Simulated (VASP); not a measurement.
# MgS (C2) in VASP: single point with PBE

Aim: the single point of MgS with PBE.

All numbers are computed with VASP 6.6.1; they aren't measurements. Logs are shortened: lines on timing, memory, paths and dates and some standing lists are left out, and cuts for length are marked.

## Step 1: The cell of the first run

Symmetry: C2, No. 5, monoclinic system. Conventional cell: a = 6.622 Å, b = 3.800 Å, c = 3.799 Å, α = 90.00°, β = 124.59°, γ = 90.00°. Within 3.1 Å of Mg (site symmetry 2) lie 6 S at 2.35 to 3.07 Å. S (site symmetry 2) has 6 Mg at 2.35 to 3.07 Å within 3.1 Å.

## Step 2: Single point, PBE (strained and its atoms moved)

File INCAR:

```
SYSTEM = MgS
ALGO = Normal ; EDIFF = 1E-6
ENCUT = 600 ; GGA = PE
GGA_COMPAT = .False. ; ISIF = 2
ISMEAR = 0 ; LASPH = .True.
LCHARG = .False. ; LREAL = .False.
LWAVE = .False. ; NBANDS = 11
NELM = 120 ; PREC = Accurate
SIGMA = 0.02
```

File KPOINTS:

```
k-points
0
Gamma
  8 8 8
  0 0 0
```

File POSCAR:

```
MgS
1.0
   -0.0140489100      2.6863597240      2.6863597240
    2.7187242500     -0.0073886860      2.6796995000
    2.7187242500      2.6796995000     -0.0073886860
Mg S
1 1
Direct
    0.0000000000     -0.0679479159      0.0679479159
    0.5000000000      0.5679479159      0.4320520841
```

Potentials or basis: VASP PAW PBE potentials, release 64 (Mg, S).

On the command line:

```
> cat potpaw_PBE.64/Mg/POTCAR potpaw_PBE.64/S/POTCAR > POTCAR
> mpirun -np 1 vasp_std > vasp.out
```

OUTCAR:

```text
SYSTEM = MgS
   EDIFF = 1E-6
   ENCUT = 600
   GGA = PE
   ISIF = 2
   ISMEAR = 0
   LASPH = .True.
   LREAL = .False.
   NELM = 120
   PREC = Accurate

 ion  position               nearest neighbor table
   1  0.000  0.932  0.068-   2 2.35   2 2.35   2 2.77   2 2.77   2 3.07   2 3.07
   2  0.500  0.568  0.432-   1 2.35   1 2.35   1 2.77   1 2.77   1 3.07   1 3.07

  LATTYP: Found a base centered monoclinic cell.
 ALAT       =     6.6218076356
 B/A-ratio  =     0.5738790320
 C/A-ratio  =     0.5737273778
 COS(beta)  =    -0.5676825989

  Lattice vectors:

 A1 = (  -2.7187242500,   0.0073886860,  -2.6796995000)
 A2 = (  -2.7187242500,  -2.6796995000,   0.0073886860)
 A3 = (  -0.0140489100,   2.6863597240,   2.6863597240)

Analysis of symmetry for initial positions (statically):
=====================================================================
 Subroutine PRICEL returns:
 Original cell was already a primitive cell.

 Routine SETGRP: Setting up the symmetry group for a
 base centered monoclinic supercell.

 Subroutine GETGRP returns: Found  2 space group operations
 (whereof  2 operations were pure point group operations)
 out of a pool of  4 trial point group operations.

The static configuration has the point symmetry C_2 .

Analysis of symmetry for dynamics (positions and initial velocities):
=====================================================================
 Subroutine PRICEL returns:
 Original cell was already a primitive cell.

 Routine SETGRP: Setting up the symmetry group for a
 base centered monoclinic supercell.

 Subroutine GETGRP returns: Found  2 space group operations
 (whereof  2 operations were pure point group operations)
 out of a pool of  4 trial point group operations.

The dynamic configuration has the point symmetry C_2 .

 Subroutine INISYM returns: Found  2 space group operations
 (whereof  2 operations are pure point group operations),
 and found     1 'primitive' translations

----------------------------------------------------------------------------------------

                                     Primitive cell

  volume of cell :      39.3510

  direct lattice vectors                    reciprocal lattice vectors
    -0.014048910  2.686359724  2.686359724    -0.182478980  0.185648326  0.185648326
     2.718724250 -0.007388686  2.679699500     0.183438311 -0.185595359  0.186554690
     2.718724250  2.679699500 -0.007388686     0.183438311  0.186554690 -0.185595359

  length of vectors
     3.799112331  3.817368930  3.817368930     0.319732982  0.320777031  0.320777031

  position of ions in fractional coordinates (direct lattice)
     1.000000000  0.932052084  0.067947916
     0.500000000  0.567947916  0.432052084

  ion indices of the primitive-cell ions
   primitive index   ion index
                 1           1
                 2           2

----------------------------------------------------------------------------------------

 KPOINTS: k-points

Automatic generation of k-mesh.
 Grid dimensions read from file:
 generate k-points for:    8    8    8

 Generating k-lattice:

  Cartesian coordinates                     Fractional coordinates (reciprocal lattice)
    -0.022809872  0.023206041  0.023206041     0.125000000 -0.000000000 -0.000000000
     0.022929789 -0.023199420  0.023319336     0.000000000  0.125000000 -0.000000000
     0.022929789  0.023319336 -0.023199420     0.000000000 -0.000000000  0.125000000

  Length of vectors
     0.039966623  0.040097129  0.040097129

  Shift w.r.t. Gamma in fractional coordinates (k-lattice)
     0.000000000  0.000000000  0.000000000

 Subroutine IBZKPT returns following result:
 ===========================================

 Found    150 irreducible k-points:

 Following reciprocal coordinates:
            Coordinates               Weight
  0.000000  0.000000  0.000000      1.000000
  0.125000  0.000000  0.000000      2.000000
  0.250000  0.000000  0.000000      2.000000
  0.375000  0.000000  0.000000      2.000000
  0.500000  0.000000  0.000000      1.000000
  0.000000  0.125000 -0.000000      4.000000
[... 16 lines left out ...]
  0.125000  0.375000 -0.000000      4.000000
  0.250000  0.375000  0.000000      4.000000
 [... further k-points ...]
   k-points           NKPTS =    150   k-points in BZ     NKDIM =    150   number of bands    NBANDS=     11
   number of dos      NEDOS =    301   number of ions     NIONS =      2
   total plane-waves  NPLWV =  27000
   dimension x,y,z NGX =    30 NGY =   30 NGZ =   30
   dimension x,y,z NGXF=    60 NGYF=   60 NGZF=   60
   ions per type =               1   1
   NGX,Y,Z   is equivalent  to a cutoff of  13.13, 13.06, 13.06 a.u.
   NGXF,Y,Z  is equivalent  to a cutoff of  26.26, 26.13, 26.13 a.u.
 SYSTEM =  MgS
   PREC   = accura    normal or accurate (medium, high low for compatibility)
   ISTART =      0    job   : 0-new  1-cont  2-samecut
   ICHARG =      2    charge: 1-file 2-atom 10-const
   ISPIN  =      1    spin polarized calculation?
   LNONCOLLINEAR =      F non collinear calculations
   LSORBIT =      F    spin-orbit coupling
   LASPH  =      T    aspherical Exc in radial PAW
   ENCUT  =  600.0 eV  44.10 Ry    6.64 a.u.   7.59  7.62  7.62*2*pi/ulx,y,z
   NELM   =    120;   NELMIN=  2; NELMDL= -5     # of ELM steps
   EDIFF  = 0.1E-05   stopping-criterion for ELM
   LREAL  =      F    real-space projection
   EDIFFG = 0.1E-04   stopping-criterion for IOM
   NSW    =      0    number of steps for IOM
   IBRION =     -1    ionic relax: 0-MD 1-quasi-New 2-CG
   NFREE  =      0    steps in history (QN), initial steepest desc. (CG)
   ISIF   =      2    stress and relaxation
   ISYM   =      2    0-nonsym 1-usesym 2-fastsym
   POTIM  = 0.5000    time-step for ionic-motion
   TEBEG  =    0.0;   TEEND  =   0.0 temperature during run
   PSTRESS=    0.0 pullay stress
   NELECT =       8.0000    total number of electrons
   NUPDOWN=      -1.0000    fix difference up-down
   EMIN   =  10.00;   EMAX   =-10.00  energy-range for DOS
   EFERMI =   0.00;   METHOD = LEGACY
   ISMEAR =     0;   SIGMA  =   0.02  broadening in eV -4-tet -1-fermi 0-gaus
   EFERMI_NEDOS =   21; number of points for ismear=-14 and -15
   IALGO  =     38    algorithm
   IMIX   =      4    mixing-type and parameters
     AMIX     =   0.40;   BMIX     =  1.00
     AMIX_MAG =   1.60;   BMIX_MAG =  1.00
  volume/ion in A,a.u.               =      19.68       132.78
  Fermi-wavevector in a.u.,A,eV,Ry     =   0.962615  1.819079 12.607545  0.926628
  Thomas-Fermi vector in A             =   2.092090
   LORBIT       =      0    0 simple, 1 ext, 2 COOP (PROOUT), +10 PAW based schemes
   GGA     = PE    functional components
   LHFCALC =     F    Hartree Fock is set to
   AEXX    =    0.0000 exact exchange contribution
   IVDW    =     0    specifies the selected vdW correction
   LEPSILON=     F    determine dielectric tensor
   LRPA    =     F    only Hartree local field effects (RPA)
 non-spin polarized calculation
 Gauss-broadening in eV      SIGMA  =   0.02
  energy-cutoff  :      600.00
  volume of cell :       39.35
 maximum number of plane-waves:      1329
   NGX = 15   NGY = 15   NGZ = 15

 number of electron       8.0000001 magnetization

 Free energy of the ion-electron system (eV)
  ---------------------------------------------------
  ext. energy  EPLUGINS =         0.00000000
  ---------------------------------------------------
  free energy    TOTEN  =        -8.17636599 eV

  energy without entropy =       -8.17636599  energy(sigma->0) =       -8.17636599

 E-fermi :   2.9021     XC(G=0):  -9.1736

 val. band max:        2.8088181072   @ k =   0.0000   0.0000   0.0000
 cond. band min:       5.4087075675   @ k =   0.5000   0.5000   0.0000
 fundamental gap:      2.5998894603
 Fermi energy:         2.9021241514

 k-point     1 :       0.0000    0.0000    0.0000
  band No.  band energies     occupation
      1      -9.3815      2.00000
      2       2.3667      2.00000
      3       2.7437      2.00000
      4       2.8088      2.00000
      5       5.6703      0.00000
      6      10.5622      0.00000
      7      10.7510      0.00000
      8      10.9365      0.00000
      9      13.1968      0.00000
     10      13.5859      0.00000
     11      14.6029      0.00000

 k-point     2 :       0.1250    0.0000    0.0000
  band No.  band energies     occupation
      1      -9.2595      2.00000
      2       1.5477      2.00000
      3       2.6323      2.00000
      4       2.6913      2.00000
      5       6.4472      0.00000
      6      10.1232      0.00000
      7      10.9284      0.00000
      8      11.2615      0.00000
      9      12.3627      0.00000
     10      13.0000      0.00000
     11      14.4400      0.00000

 k-point     3 :       0.2500    0.0000    0.0000
  band No.  band energies     occupation
      1      -8.9350      2.00000
      2       0.0742      2.00000
      3       2.4325      2.00000
      4       2.5486      2.00000
      5       7.2217      0.00000
      6      10.0646      0.00000
      7      10.6573      0.00000
      8      11.1081      0.00000
      9      12.6989      0.00000
     10      13.1816      0.00000
     11      13.8454      0.00000
[... 267 lines left out ...]
 k-point    23 :       0.1250    0.3750   -0.0000
  band No.  band energies     occupation
      1      -8.6009      2.00000
      2      -0.5180      2.00000
      3       1.7204      2.00000
      4       2.1330      2.00000
      5       7.7283      0.00000
      6       9.2606      0.00000
      7      10.4827      0.00000
      8      10.7743      0.00000
      9      13.3253      0.00000
     10      15.2114      0.00000
     11      15.4662      0.00000

 k-point    24 :       0.2500    0.3750    0.0000
  band No.  band energies     occupation
      1      -8.4948      2.00000
      2      -0.2620      2.00000
      3       1.3183      2.00000
      4       1.7729      2.00000
      5       6.9794      0.00000
      6       8.4878      0.00000
      7      10.8510      0.00000
      8      12.2821      0.00000
      9      13.6520      0.00000
     10      15.6969      0.00000
     11      17.3044      0.00000

 [... further k-points ...]

------------------------ aborting loop because EDIFF is reached ----------------------------------------

  FORCE on cell =-STRESS in cart. coord.  units (eV):
  Direction    XX          YY          ZZ          XY          YZ          ZX
  --------------------------------------------------------------------------------------
  -------------------------------------------------------------------------------------
  Total       -1.6826783      1.0092334      1.0092334      0.0553461      0.3920022      0.0553461
  in kB      -68.5102621     41.0909475     41.0909475      2.2534174     15.9603727      2.2534175
  external PRESSURE =       4.5572110 kB  Pullay stress =       0.0000000 kB

 VOLUME and BASIS-vectors are now :
 -----------------------------------------------------------------------------
  energy-cutoff  :      600.00
  volume of cell :       39.35
      direct lattice vectors                 reciprocal lattice vectors
    -0.014048910  2.686359724  2.686359724    -0.182478980  0.185648326  0.185648326
     2.718724250 -0.007388686  2.679699500     0.183438311 -0.185595359  0.186554690
     2.718724250  2.679699500 -0.007388686     0.183438311  0.186554690 -0.185595359

 POSITION                                       TOTAL-FORCE (eV/Angst)
 -----------------------------------------------------------------------------------
      2.71872      0.17519      2.49712         0.000000     -0.834711      0.834711
      2.71170      2.49675      2.86192         0.000000      0.834711     -0.834711
 -----------------------------------------------------------------------------------
    total drift:                               -0.000000     -0.000361      0.000361

  FREE ENERGIE OF THE ION-ELECTRON SYSTEM (eV)
  ---------------------------------------------------
  free  energy   TOTEN  =        -8.1763659858 eV

  energy  without entropy=       -8.1763659858  energy(sigma->0) =       -8.17636599
```

It took 2.1 min on 1 thread of AMD EPYC, shared host; peak memory 0.2 GiB.

What came out:

* Free energy: -8.1764 eV
* Pressure: 0.5 GPa
* Largest force: 1.180 eV/Å
* Band gap on the k mesh: 2.60 eV (least direct gap 2.86 eV)

Forces in eV/Å, atoms in the order of the input:
```
Mg   0.000 -0.835  0.835
S    0.000  0.835 -0.835
```

Levels at points of the mesh, in eV from the valence-band top:
```tsv
k point	band 1	band 2	band 3	band 4	band 5	band 6	band 7	band 8
(0.00, 0.00, 0.00)	-12.19	-0.44	-0.07	0.00	2.86	7.75	7.94	8.13
(0.50, 0.00, 0.00)	-11.18	-4.40	-0.61	-0.44	4.31	6.99	7.09	8.63
(0.00, 0.50, 0.00)	-11.20	-4.20	-0.85	-0.49	4.41	6.70	7.02	8.60
(0.50, 0.50, 0.00)	-10.88	-3.74	-1.64	-1.42	2.60	4.58	10.85	12.21
(0.00, 0.50, 0.50)	-10.93	-3.66	-1.71	-1.38	2.66	4.58	10.83	12.12
(0.50, 0.50, 0.50)	-11.16	-4.36	-0.67	-0.46	4.24	6.89	7.05	8.62
```

Caveat: the cell differs from its parent crystal (strained and its atoms moved); the stress differs along the axes, from -7 to 4 GPa; forces of over 1 eV/Å act on the atoms, so gaps and moduli don't describe the material at rest. A k mesh can miss the band edges.
